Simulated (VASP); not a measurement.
Input of a VASP 6.6.1 run:

File INCAR:

```
SYSTEM = Na
PREC = Accurate
ENCUT = 520
EDIFF = 1E-6
ISMEAR = 0
SIGMA = 0.1
LREAL = .False.
LASPH = .True.
NELM = 80
ALGO = Fast
ISIF = 2
LWAVE = .False.
LCHARG = .False.
GGA = PS
ISYM = 0
NBANDS = 14
```

File KPOINTS:

```
Automatic mesh
0
Gamma
  10 5 12
  0 0 0
```

Contents of POSCAR:

```
Na
1.0
    3.7241712022      0.0000000000      0.0000000000
   -1.8620856011      6.8454848088      0.0000000000
    1.8620856011      1.5195546624      2.8448272330
Na
2
Direct
    0.0833333333      0.7500000000      0.5833333333
    0.9166666667      0.2500000000      0.4166666667
```

Potentials or basis: VASP PAW PBE potentials, release 64 (Na_pv).

The run is started by

```sh
$ cat potpaw_PBE.64/Na_pv/POTCAR > POTCAR
$ mpirun -np 1 vasp_std > vasp.out
```

(1) Estimate the pressure.

(2) Estimate the band gap on the k mesh.

Results:

(1) 0.0 GPa.

(2) zero (bands 7 and 8 overlap by 3.78 eV).

Caveat: the PAW data sets were made with another functional, which shifts forces and pressure a little.

Run time: the PBEsol single point behind this (2 atoms in its input) needed 4.1 min of wall time on one MPI rank of Intel Xeon Platinum 8375C (Ice Lake). The host was shared, so the time is rough.
